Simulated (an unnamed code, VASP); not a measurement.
## Two plane-wave programs on AlRu

Contents of INCAR:

```
SYSTEM = AlRu
ALGO = Normal
DIPOL = 0.5 0.5 0.280
EDIFF = 1E-6
ENCUT = 400
GGA = PE
GGA_COMPAT = .FALSE.
IDIPOL = 3
ISIF = 2
ISMEAR = 1
LASPH = .TRUE.
LCHARG = .FALSE.
LDIPOL = .TRUE.
LREAL = .FALSE.
LWAVE = .FALSE.
NBANDS = 44
NELM = 120
NELMDL = -8
PREC = Accurate
SIGMA = 0.1
```

File KPOINTS:

```
k-points
0
G
  12 8 1
  0 0 0
```

File POSCAR:

```
AlRu
1.0
    3.0037825000      0.0000000000      0.0000000000
    0.0000000000      4.2479899698      0.0000000000
    0.0000000000      0.0000000000     32.8221673740
Ru Al
4 4
Direct
    0.0000000000      0.0000000000      0.1828032845
    0.0000000000      0.5000000000      0.2467861852
    0.0000000000      0.0000000000      0.3123814909
    0.0000000000      0.5000000000      0.3787833263
    0.5000000000      0.5000000000      0.1828032845
    0.5000000000      0.0000000000      0.2476189816
    0.5000000000      0.5000000000      0.3106362395
    0.5000000000      0.0000000000      0.3754810383
```

Input for the unnamed code:

```yaml
crystal:
  lattice:
    - [3.0037825, 0.0, 0.0]
    - [0.0, 4.2479899698, 0.0]
    - [0.0, 0.0, 32.822167374]
  atoms:
    - { symbol: Ru, position: [0.0, 0.0, 0.1828032845] }
    - { symbol: Al, position: [0.5, 0.5, 0.1828032845] }
    - { symbol: Ru, position: [0.0, 0.5, 0.2467827912] }
    - { symbol: Al, position: [0.5, 0.0, 0.2476157255] }
    - { symbol: Ru, position: [0.0, 0.0, 0.3123707856] }
    - { symbol: Al, position: [0.5, 0.5, 0.3106295692] }
    - { symbol: Ru, position: [0.0, 0.5, 0.3787781031] }
    - { symbol: Al, position: [0.5, 0.0, 0.3754826616] }
basis:
  ecutwfc: 420
kpoints:
  mp_grid: { grid: [12, 8, 1] }
hamiltonian:
  xc: pbe
  pseudopotentials: { kind: paw, paw: { folder: soft_1 } }
scf:
  occupations: { method: methfessel_paxton, width: 0.1 }
  n_extra_bands: 8
  max_iter: 160
output:
  forces: true
  eigenvalues: true
  write_density: true
  write_potential: true
  elf: true
  volumetric_format: npy
efield:
  axis: 3
  dipole_correction: true
```

Alike in both runs: task single point; functional PBE; k mesh 12 × 8 × 1; occupations methfessel-paxton of order 1, width 0.1 eV; no spin polarisation.

|  | VASP | unnamed code |
| --- | --- | --- |
| version | VASP 6.6.1 | unnamed code |
| potentials or method | VASP PAW PBE potentials, release 64 (Ru_pv, Al) | scalar-relativistic, plane waves, PAW |
| plane-wave cutoff (eV) | 400 | 420 |
| valence electrons in the cell | 68 | 76 |

|  | VASP | unnamed code | unnamed code less VASP |
| --- | --- | --- | --- |
| gap on the k mesh at the Fermi level (eV) | none | none | - |
| rms of the force components (eV/Å) | 0.191 | 0.190 | -0.0004 |

A gap of «none» marks a metal or a gap that the smearing closes. VASP's potentials hold 68 valence electrons a cell and the unnamed code's 76, so a difference there can come from the potentials and not from the codes. The unnamed code's warnings: xc potential rough in thin density.

How long it took:

|  | unnamed code | VASP |
| --- | --- | --- |
| wall time | 36 s | not given |
| run on | 2 threads | 1 core |
| processor | AMD EPYC 7R13 (Zen 3) | virtual AMD Turin |
| launch command | `dft run input.yaml --threads 2 --pin off --max-ram 32768MiB --backend cpu --events-out ev --progress --plain --runs-dir out` | `mpirun -np 1 vasp_std > vasp.out` |

Each run was timed once on a host shared with other jobs, which can slow it. A time includes anything else that the run computed. The unnamed code was a development build. These times show the scale of the cost.
